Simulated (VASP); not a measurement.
# NaB4 (P6/mmm) in VASP: relaxation of cell and atoms with PBE

Aim: the relaxation of cell and atoms of NaB4 with PBE.

Program: VASP 6.6.1. These are calculated values, not measurements. Logs are shortened: lines on timing, memory, paths and dates and some standing lists are left out, and cuts for length are marked.

**1. The cell of the first run**

The structure is hexagonal, space group P6/mmm (No. 191). The conventional cell has a = 3.834 Å, b = 3.834 Å, c = 3.999 Å, α = 90.00°, β = 90.00°, γ = 120.00°. Na (site symmetry 6/mmm) has 8 B at 1.92 to 2.00 Å within 2.5 Å. B (site symmetry mmm) has 2 Na at 1.92 Å and 4 B at 1.92 Å within 2.5 Å. B (site symmetry 6/mmm) has 2 Na at 2.00 Å within 2.6 Å.

The cell was generated, and may not be a known phase.

**2. Relaxation of cell and atoms, PBE**

INCAR

```
SYSTEM = NaB4
PREC = Accurate ; ENCUT = 500
EDIFF = 1E-7 ; ISMEAR = 0
SIGMA = 0.2 ; LREAL = .False.
LASPH = .True. ; NELM = 120
ALGO = Normal ; ISIF = 3
LWAVE = .False. ; LCHARG = .False.
GGA = PE ; IBRION = 2
NSW = 36 ; EDIFFG = -0.08
GGA_COMPAT = .False. ; NELMIN = 4
```

KPOINTS

```
regular mesh
0
Gamma
  5 5 4
  0 0 0
```

POSCAR

```
NaB4
1.0
    3.8337628900      0.0000000000      0.0000000000
   -1.9168814500      3.3201360600      0.0000000000
    0.0000000000      0.0000000000      3.9985990900
Na B
1 4
Direct
    0.0000000000      0.0000000000      0.0000000000
    0.5000000000      0.0000000000      0.0000000000
    0.0000000000      0.5000000000      0.0000000000
    0.5000000000      0.5000000000      0.0000000000
    0.0000000000      0.0000000000      0.5000000000
```

Potentials or basis: VASP PAW PBE potentials, release 64 (Na_pv, B).

Run with:

```bash
> cat potpaw_PBE.64/Na_pv/POTCAR potpaw_PBE.64/B/POTCAR > POTCAR
> mpirun -np 1 vasp_std > vasp.out
```

OUTCAR:

```text
SYSTEM = NaB4
   PREC = Accurate
   ENCUT = 500
   EDIFF = 1E-7
   ISMEAR = 0
   LREAL = .False.
   LASPH = .True.
   NELM = 120
   ISIF = 3
   GGA = PE
   IBRION = 2
   NSW = 36
   EDIFFG = -0.08
   NELMIN = 4

 ion  position               nearest neighbor table
   1  0.000  0.000  0.000-   2 1.92   2 1.92   4 1.92   4 1.92   3 1.92   3 1.92   5 2.00   5 2.00

   2  0.500  0.000  0.000-   1 1.92   1 1.92   3 1.92   3 1.92   4 1.92   4 1.92
   3  0.000  0.500  0.000-   4 1.92   4 1.92   2 1.92   2 1.92   1 1.92   1 1.92
   4  0.500  0.500  0.000-   3 1.92   3 1.92   1 1.92   1 1.92   2 1.92   2 1.92
   5  0.000  0.000  0.500-   1 2.00   1 2.00

  LATTYP: Found a hexagonal cell.
 ALAT       =     3.8337628900
 C/A-ratio  =     1.0429959298

  Lattice vectors:

 A1 = (   3.8337628900,   0.0000000000,   0.0000000000)
 A2 = (  -1.9168814500,   3.3201360600,   0.0000000000)
 A3 = (   0.0000000000,   0.0000000000,   3.9985990900)

Analysis of symmetry for initial positions (statically):
=====================================================================
 Subroutine PRICEL returns:
 Original cell was already a primitive cell.

 Routine SETGRP: Setting up the symmetry group for a
 hexagonal supercell.

 Subroutine GETGRP returns: Found 24 space group operations
 (whereof 24 operations were pure point group operations)
 out of a pool of 24 trial point group operations.

The static configuration has the point symmetry D_6h.

Analysis of symmetry for dynamics (positions and initial velocities):
=====================================================================
 Subroutine PRICEL returns:
 Original cell was already a primitive cell.

 Routine SETGRP: Setting up the symmetry group for a
 hexagonal supercell.

 Subroutine GETGRP returns: Found 24 space group operations
 (whereof 24 operations were pure point group operations)
 out of a pool of 24 trial point group operations.

The dynamic configuration has the point symmetry D_6h.

 Subroutine INISYM returns: Found 24 space group operations
 (whereof 24 operations are pure point group operations),
 and found     1 'primitive' translations

----------------------------------------------------------------------------------------

                                     Primitive cell

  volume of cell :      50.8966

  direct lattice vectors                    reciprocal lattice vectors
     3.833762890  0.000000000  0.000000000     0.260840336  0.150596238  0.000000000
    -1.916881450  3.320136060  0.000000000     0.000000000  0.301192476  0.000000000
     0.000000000  0.000000000  3.998599090     0.000000000  0.000000000  0.250087588

  length of vectors
     3.833762890  3.833762897  3.998599090     0.301192476  0.301192476  0.250087588

  position of ions in fractional coordinates (direct lattice)
     0.000000000  0.000000000  0.000000000
     0.500000000  0.000000000  0.000000000
     0.000000000  0.500000000  0.000000000
     0.500000000  0.500000000  0.000000000
     0.000000000  0.000000000  0.500000000

  ion indices of the primitive-cell ions
   primitive index   ion index
                 1           1
                 2           2
                 3           3
                 4           4
                 5           5

----------------------------------------------------------------------------------------

 KPOINTS: regular mesh

Automatic generation of k-mesh.
 Grid dimensions read from file:
 generate k-points for:    5    5    4

 Generating k-lattice:

  Cartesian coordinates                     Fractional coordinates (reciprocal lattice)
     0.052168067  0.030119248  0.000000000     0.200000000  0.000000000  0.000000000
     0.000000000  0.060238495  0.000000000     0.000000000  0.200000000  0.000000000
     0.000000000  0.000000000  0.062521897     0.000000000  0.000000000  0.250000000

  Length of vectors
     0.060238495  0.060238495  0.062521897

  Shift w.r.t. Gamma in fractional coordinates (k-lattice)
     0.000000000  0.000000000  0.000000000

 Subroutine IBZKPT returns following result:
 ===========================================

 Found     15 irreducible k-points:

 Following reciprocal coordinates:
            Coordinates               Weight
  0.000000  0.000000  0.000000      1.000000
  0.200000  0.000000  0.000000      6.000000
  0.400000  0.000000  0.000000      6.000000
  0.200000  0.200000  0.000000      6.000000
  0.400000  0.200000  0.000000      6.000000
  0.000000  0.000000  0.250000      2.000000
  0.200000  0.000000  0.250000     12.000000
  0.400000  0.000000  0.250000     12.000000
  0.200000  0.200000  0.250000     12.000000
  0.400000  0.200000  0.250000     12.000000
  0.000000  0.000000  0.500000      1.000000
  0.200000  0.000000  0.500000      6.000000
  0.400000  0.000000  0.500000      6.000000
  0.200000  0.200000  0.500000      6.000000
  0.400000  0.200000  0.500000      6.000000
   k-points           NKPTS =     15   k-points in BZ     NKDIM =     15   number of bands    NBANDS=     13
   number of dos      NEDOS =    301   number of ions     NIONS =      5
   total plane-waves  NPLWV =  23520
   dimension x,y,z NGX =    28 NGY =   28 NGZ =   30
   dimension x,y,z NGXF=    56 NGYF=   56 NGZF=   60
   ions per type =               1   4
   NGX,Y,Z   is equivalent  to a cutoff of  12.14, 12.14, 12.47 a.u.
   NGXF,Y,Z  is equivalent  to a cutoff of  24.28, 24.28, 24.95 a.u.
 SYSTEM =  NaB4
   PREC   = accura    normal or accurate (medium, high low for compatibility)
   ISTART =      0    job   : 0-new  1-cont  2-samecut
   ICHARG =      2    charge: 1-file 2-atom 10-const
   ISPIN  =      1    spin polarized calculation?
   LNONCOLLINEAR =      F non collinear calculations
   LSORBIT =      F    spin-orbit coupling
   LASPH  =      T    aspherical Exc in radial PAW
   ENCUT  =  500.0 eV  36.75 Ry    6.06 a.u.   6.99  6.99  7.29*2*pi/ulx,y,z
   NELM   =    120;   NELMIN=  4; NELMDL= -5     # of ELM steps
   EDIFF  = 0.1E-06   stopping-criterion for ELM
   LREAL  =      F    real-space projection
   EDIFFG = -.8E-01   stopping-criterion for IOM
   NSW    =     36    number of steps for IOM
   IBRION =      2    ionic relax: 0-MD 1-quasi-New 2-CG
   NFREE  =      1    steps in history (QN), initial steepest desc. (CG)
   ISIF   =      3    stress and relaxation
   ISYM   =      2    0-nonsym 1-usesym 2-fastsym
   POTIM  = 0.5000    time-step for ionic-motion
   TEBEG  =    0.0;   TEEND  =   0.0 temperature during run
   PSTRESS=    0.0 pullay stress
   NELECT =      19.0000    total number of electrons
   NUPDOWN=      -1.0000    fix difference up-down
   EMIN   =  10.00;   EMAX   =-10.00  energy-range for DOS
   EFERMI =   0.00;   METHOD = LEGACY
   ISMEAR =     0;   SIGMA  =   0.20  broadening in eV -4-tet -1-fermi 0-gaus
   EFERMI_NEDOS =   21; number of points for ismear=-14 and -15
   IALGO  =     38    algorithm
   IMIX   =      4    mixing-type and parameters
     AMIX     =   0.40;   BMIX     =  1.00
     AMIX_MAG =   1.60;   BMIX_MAG =  1.00
  volume/ion in A,a.u.               =      10.18        68.69
  Fermi-wavevector in a.u.,A,eV,Ry     =   1.178772  2.227556 18.905332  1.389503
  Thomas-Fermi vector in A             =   2.315095
   LORBIT       =      0    0 simple, 1 ext, 2 COOP (PROOUT), +10 PAW based schemes
   GGA     = PE    functional components
   LHFCALC =     F    Hartree Fock is set to
   AEXX    =    0.0000 exact exchange contribution
   IVDW    =     0    specifies the selected vdW correction
   LEPSILON=     F    determine dielectric tensor
   LRPA    =     F    only Hartree local field effects (RPA)
 conjugate gradient relaxation of ions
 non-spin polarized calculation
 Gauss-broadening in eV      SIGMA  =   0.20
  energy-cutoff  :      500.00
  volume of cell :       50.90
 maximum number of plane-waves:      1307
 NGX is ok and might be reduce to    28

--------------------------------------- Ionic step        1  -------------------------------------------

 number of electron      18.9999984 magnetization

 Free energy of the ion-electron system (eV)
  ---------------------------------------------------
  ext. energy  EPLUGINS =         0.00000000
  ---------------------------------------------------
  free energy    TOTEN  =       -11.92430963 eV

  energy without entropy =      -11.88596829  energy(sigma->0) =      -11.90513896

 E-fermi :   4.1217     XC(G=0): -10.4098

 val. band max:        3.9997349135   @ k =   0.4000   0.0000   0.5000
 cond. band min:       4.1502909323   @ k =   0.4000   0.2000   0.0000
 fundamental gap:      0.1505560188
 Fermi energy:         4.1217499260

 k-point     1 :       0.0000    0.0000    0.0000
  band No.  band energies     occupation
      1     -19.8603      2.00000
      2     -19.8603      2.00000
      3     -19.6350      2.00000
      4      -8.3218      2.00000
      5      -1.9964      2.00000
      6      -0.4906      2.00000
      7       0.1925      2.00000
      8       2.0031      2.00000
      9       2.0031      2.00000
     10       3.8311      1.96013
     11       3.8311      1.96013
     12       7.3524      0.00000
     13       7.3524      0.00000

 k-point     2 :       0.2000    0.0000    0.0000
  band No.  band energies     occupation
      1     -19.8765      2.00000
      2     -19.8589      2.00000
      3     -19.6303      2.00000
      4      -7.8395      2.00000
      5      -2.8730      2.00000
      6      -0.8432      2.00000
      7       0.6214      2.00000
      8       1.4079      2.00000
      9       1.5781      2.00000
     10       4.9416      0.00000
     11       5.7442      0.00000
     12       6.5759      0.00000
     13       6.8519      0.00000
[... 384 lines left out ...]
 POSITION                                       TOTAL-FORCE (eV/Angst)
 -----------------------------------------------------------------------------------
      0.00000      0.00000      0.00000         0.000000      0.000000      0.000000
      2.14206     -0.00000      4.72585        -0.000000     -0.000000      0.000000
     -1.07103      1.85508     -0.00000        -0.000000      0.000000      0.000000
      1.07103      1.85508      4.72585         0.000000     -0.000000      0.000000
      0.00000     -0.00000      2.36292        -0.000000      0.000000      0.000000
 -----------------------------------------------------------------------------------
    total drift:                               -0.000000     -0.000000      0.000000

  FREE ENERGIE OF THE ION-ELECTRON SYSTEM (eV)
  ---------------------------------------------------
  free  energy   TOTEN  =       -14.1904720326 eV

  energy  without entropy=      -14.1462886155  energy(sigma->0) =      -14.16838032

--------------------------------------- Ionic step        6  -------------------------------------------

 number of electron      19.0000004 magnetization

 Free energy of the ion-electron system (eV)
  ---------------------------------------------------
  ext. energy  EPLUGINS =         0.00000000
  ---------------------------------------------------
  free energy    TOTEN  =       -14.19694289 eV

  energy without entropy =      -14.15355053  energy(sigma->0) =      -14.17524671

 E-fermi :   1.4652     XC(G=0):  -8.7957

 val. band max:        1.1734337418   @ k =   0.2000   0.2000   0.5000
 cond. band min:       1.5078414270   @ k =   0.2000   0.2000   0.2500
 fundamental gap:      0.3344076852
 Fermi energy:         1.4651610014

 k-point     1 :       0.0000    0.0000    0.0000
  band No.  band energies     occupation
      1     -21.4361      2.00000
      2     -21.4361      2.00000
      3     -21.2719      2.00000
      4      -8.9777      2.00000
      5      -3.5999      2.00000
      6      -3.0746      2.00000
      7      -1.5451      2.00000
      8      -0.2159      2.00000
      9      -0.2159      2.00000
     10       0.2098      2.00000
     11       0.2098      2.00000
     12       3.5375      0.00000
     13       3.5375      0.00000

 k-point     2 :       0.2000    0.0000    0.0000
  band No.  band energies     occupation
      1     -21.4420      2.00000
      2     -21.4364      2.00000
      3     -21.2709      2.00000
      4      -8.6130      2.00000
      5      -4.1703      2.00000
      6      -3.6084      2.00000
      7      -1.1890      2.00000
      8      -1.1306      2.00000
      9      -0.8549      2.00000
     10       1.6347      0.23057
     11       2.2435      0.00000
     12       2.9218      0.00000
     13       3.3430      0.00000
[... 219 lines left out ...]
 VOLUME and BASIS-vectors are now :
 -----------------------------------------------------------------------------
  energy-cutoff  :      500.00
  volume of cell :       76.00
      direct lattice vectors                 reciprocal lattice vectors
     4.275865795 -0.000000001 -0.000000000     0.233870764  0.135025349 -0.000000000
    -2.137932904  3.703008409 -0.000000000     0.000000000  0.270050697  0.000000000
     0.000000000 -0.000000000  4.799992996     0.000000000  0.000000000  0.208333637

 POSITION                                       TOTAL-FORCE (eV/Angst)
 -----------------------------------------------------------------------------------
      2.13793      3.70301      4.79999         0.000000     -0.000000      0.000000
      2.13793     -0.00000     -0.00000        -0.000000      0.000000      0.000000
     -1.06897      1.85150     -0.00000        -0.000000      0.000000      0.000000
      1.06897      1.85150     -0.00000        -0.000000      0.000000      0.000000
      0.00000     -0.00000      2.40000        -0.000000      0.000000      0.000000
 -----------------------------------------------------------------------------------
    total drift:                               -0.000000      0.000000      0.000000

  FREE ENERGIE OF THE ION-ELECTRON SYSTEM (eV)
  ---------------------------------------------------
  free  energy   TOTEN  =       -14.1969428851 eV

  energy  without entropy=      -14.1535505261  energy(sigma->0) =      -14.17524671

 reached required accuracy - stopping structural energy minimisation
```

Wall time 30 s (1 thread of Intel Xeon 8481C, shared host); peak memory 0.15 GiB.

What came out:

| Quantity | Value |
| --- | --- |
| Free energy | -14.1969 eV |
| Relaxed volume | 15.20 Å³/atom |
| Relaxed cell | a = 4.276 Å, b = 4.276 Å, c = 4.800 Å, α = 90.00°, β = 90.00°, γ = 120.00° |
| Space group after relaxing (to 0.1 Å) | P6/mmm (No. 191) |
| Energy gained by relaxing | 454.5 meV/atom |
| Ionic steps | 6 |
| Pressure after relaxing | 0.1 GPa |
| Band gap on the k mesh | zero (an odd number of electrons rules out a gap without spin polarisation) |

The path:
```tsv
step	energy change (eV)	largest force (eV/Å)	pressure (GPa)	volume (Å³)
1	0.0000	0.0000	41.99	50.90
2	-1.9690	0.0000	-0.50	73.11
3	-1.9872	0.0000	1.98	69.85
4	-2.1977	0.0000	0.84	72.72
5	-2.2662	0.0000	0.24	75.12
6	-2.2726	0.0000	0.12	76.00
```

Final structure:
```yaml
crystal:
  lattice:
    - [4.27587, 0.00000, 0.00000]
    - [-2.13793, 3.70301, 0.00000]
    - [0.00000, 0.00000, 4.79999]
  atoms:
    - { symbol: Na, position: [0.00000, 0.00000, 0.00000] }
    - { symbol: B, position: [0.50000, 0.00000, 0.00000] }
    - { symbol: B, position: [0.00000, 0.50000, 0.00000] }
    - { symbol: B, position: [0.50000, 0.50000, 0.00000] }
    - { symbol: B, position: [0.00000, 0.00000, 0.50000] }
```

Caveat: the k points lie up to 0.34 Å⁻¹ apart in the final cell, too coarse for converged energies and pressures of a metal; the volume moved by over 15 % at a fixed basis, so the end points are rough; an odd number of electrons without spin polarisation forces a metal; a magnetic or distorted state may lie lower.

The gap in the log of VASP goes by the Fermi energy; the results here count the filled bands.